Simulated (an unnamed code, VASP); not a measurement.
**Two plane-wave programs on Ba**

INCAR

```
SYSTEM = Ba
PREC = Accurate ; ENCUT = 520
EDIFF = 1E-6 ; ISMEAR = -1
SIGMA = 0.08 ; LREAL = .False.
LASPH = .True. ; NELM = 100
ALGO = Normal ; ISIF = 2
LWAVE = .False. ; LCHARG = .False.
GGA = PE ; NBANDS = 17
```

The input KPOINTS:

```
Automatic mesh
0
Gamma
  10 10 10
  0 0 0
```

The input POSCAR:

```
Ba
1.0
   -3.6044076265      3.6044076265      1.9541888418
    3.6044076265     -3.6044076265      1.9541888418
    3.6044076265      3.6044076265     -1.9541888418
Ba
2
Direct
   -0.3750000000     -0.1250000000     -0.2500000000
    0.3750000000      0.1250000000      0.2500000000
```

Input for the unnamed code:

```yaml
crystal:
  lattice:
    - [-3.6044076265, 3.6044076265, 1.9541888418]
    - [3.6044076265, -3.6044076265, 1.9541888418]
    - [3.6044076265, 3.6044076265, -1.9541888418]
  atoms:
    - { symbol: Ba, position: [-0.375, -0.125, -0.25] }
    - { symbol: Ba, position: [0.375, 0.125, 0.25] }
kpoints:
  mp_grid: { grid: [10, 10, 10] }
scf:
  occupations: { method: fermi_dirac, width: 0.08 }
hamiltonian:
  xc: pbe
  pseudopotentials: { kind: paw }
output:
  forces: true
  stress: true
  eigenvalues: true
  populations: true
```

Change from the starting cell: volume scaled by 0.84, PAW files.

Alike in both runs: task single point; functional PBE; k mesh 10 × 10 × 10; occupations fermi-dirac, width 0.08 eV; no spin polarisation.

|  | VASP | unnamed code |
| --- | --- | --- |
| version | VASP 6.6.1 | unnamed code |
| potentials or method | VASP PAW PBE potentials, release 64 (Ba_sv) | PAW with the unnamed code's default frozen-core files, scalar-relativistic |
| plane-wave cutoff (eV) | 520 | 420 |
| valence electrons in the cell | 20 | 20 |

```csv
,VASP,unnamed code,unnamed code less VASP
pressure (GPa),2.0,1.8,-0.23
"traceless stress, the component that is largest in VASP (GPa)",0.04,0.07,+0.035
```

The functional is the same, so the differences come from potentials, cutoffs and numerics.

Spin-orbit coupling is off throughout.

Cost of the runs:

- unnamed code: 10 s of wall time on 1 thread of an Arm Neoverse V1, started by `dft run input.yaml --threads 1 --pin off --max-ram 2048MiB --backend cpu --events-out ev --progress --plain --runs-dir out`.

Each time is that of a single run on a host shared with other jobs, which can slow it. A run may also have computed things that aren't shown. The unnamed code was a development build. These times show the scale of the cost.
